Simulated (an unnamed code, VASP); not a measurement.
**Two plane-wave programs on CoSi**

The input INCAR:

```
SYSTEM = CoSi
PREC = Accurate ; ENCUT = 520
EDIFF = 1E-6 ; ISMEAR = 0
SIGMA = 0.15 ; LREAL = .FALSE.
LASPH = .TRUE. ; NELM = 100
ALGO = Normal ; ISIF = 2
LWAVE = .FALSE. ; LCHARG = .FALSE.
GGA = PS ; NBANDS = 36
```

File KPOINTS:

```
Automatic mesh
0
G
  10 10 10
  0 0 0
```

Contents of POSCAR:

```
CoSi
1.0
    4.0568886083      0.0000000000      0.0000000000
    0.0000000000      4.7147624367      0.0000000000
    0.0000000000      0.0000000000      4.3858255225
Co Si
4 4
Direct
    0.1456446743      0.1456446743      0.1456446743
    0.3543553257      0.8543553257      0.6456446743
    0.6456446743      0.3543553257      0.8543553257
    0.8543553257      0.6456446743      0.3543553257
    0.8433288496      0.8433288496      0.8433288496
    0.6566711504      0.1566711504      0.3433288496
    0.3433288496      0.6566711504      0.1566711504
    0.1566711504      0.3433288496      0.6566711504
```

Input for the unnamed code:

```yaml
crystal:
  lattice:
    - [4.0568886083, 0.0, 0.0]
    - [0.0, 4.7147624367, 0.0]
    - [0.0, 0.0, 4.3858255225]
  atoms:
    - { symbol: Co, position: [0.1456446743, 0.1456446743, 0.1456446743] }
    - { symbol: Co, position: [0.3543553257, 0.8543553257, 0.6456446743] }
    - { symbol: Co, position: [0.6456446743, 0.3543553257, 0.8543553257] }
    - { symbol: Co, position: [0.8543553257, 0.6456446743, 0.3543553257] }
    - { symbol: Si, position: [0.8433288496, 0.8433288496, 0.8433288496] }
    - { symbol: Si, position: [0.6566711504, 0.1566711504, 0.3433288496] }
    - { symbol: Si, position: [0.3433288496, 0.6566711504, 0.1566711504] }
    - { symbol: Si, position: [0.1566711504, 0.3433288496, 0.6566711504] }
basis:
  ecutwfc: 420
kpoints:
  mp_grid: { grid: [10, 10, 10] }
hamiltonian:
  xc: pbesol
scf:
  occupations: { method: gaussian, width: 0.15 }
output:
  forces: true
  stress: true
  eigenvalues: true
```

Change from the starting cell: strain -0.0750 x Voigt [1, -1, 0, 0, 0, 0], atoms carried along.

Alike in both runs: task single point; functional PBEsol; k mesh 10 × 10 × 10; occupations gaussian, width 0.15 eV; no spin polarisation.

|  | VASP | unnamed code |
| --- | --- | --- |
| version | VASP 6.6.1 | unnamed code |
| potentials or method | VASP PAW PBE potentials, release 64 (Co, Si) | scalar-relativistic, plane waves, PAW |
| plane-wave cutoff (eV) | 520 | 420 |
| valence electrons in the cell | 52 | 84 |

```tsv
	VASP	unnamed code	unnamed code less VASP
gap on the k mesh at the Fermi level (eV)	none	none	-
pressure (GPa)	6.4	6.2	-0.26
traceless stress, the component that is largest in VASP (GPa)	23.55	23.34	-0.201
rms of the force components (eV/Å)	0.223	0.218	-0.0054
```

VASP's potentials were made for PBE, not for PBEsol. Atom by atom the forces differ by 0.010 eV/Å (rms over components). A gap of «none» marks a metal or a gap that the smearing closes. The functional is the same, so the differences come from potentials, cutoffs and numerics. VASP's potentials hold 52 valence electrons a cell and the unnamed code's 84, so a difference there can come from the potentials and not from the codes.

Cost of the runs:

- unnamed code: 13 s of wall time on 2 threads of an AMD EPYC 9R45 (Zen 5), started by `dft run input.yaml --threads 2 --pin off --max-ram 5120MiB --backend cpu --events-out ev --progress --plain --runs-dir out`.

Each run was timed once on a shared host, so it is rough. A time includes anything else that the run computed. The unnamed code was a development build.
